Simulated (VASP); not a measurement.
A run of VASP 6.6.1 is set up as follows.

INCAR

```
ALGO = Normal
EDIFF = 1E-6
ENCUT = 500
GGA = PS
GGA_COMPAT = F
ISIF = 2
ISMEAR = 0
LASPH = T
LCHARG = F
LREAL = F
LWAVE = F
NBANDS = 12
NELM = 120
PREC = Accurate
SIGMA = 0.05
```

The input KPOINTS:

```
k-points
0
Gamma
  17 17 17
```

The input POSCAR:

```
Zn
1.0
    2.5642761162      0.0000000000      0.0000000000
    0.0000000000      2.5642761162      0.0000000000
    0.0000000000      0.0000000000      2.5642761162
Zn
1
Direct
    0.0000000000      0.0000000000      0.0000000000
```

Potentials or basis: VASP PAW PBE potentials, release 64 (Zn).

Launch:

```bash
$ cat potpaw_PBE.64/Zn/POTCAR > POTCAR
$ mpirun -np 1 vasp_std > vasp.out
```

(1) Predict the band gap on the k mesh.

(2) Estimate the pressure.

## Answers

(1) zero (bands 6 and 7 overlap by 7.43 eV).

(2) 0.4 GPa.

Caveat: the PAW data sets were made with another functional, which shifts forces and pressure a little.

Timing: the PBEsol single point behind this needed 40 s of wall time on one MPI rank of Intel Xeon (Emerald Rapids). The host was shared with other jobs.
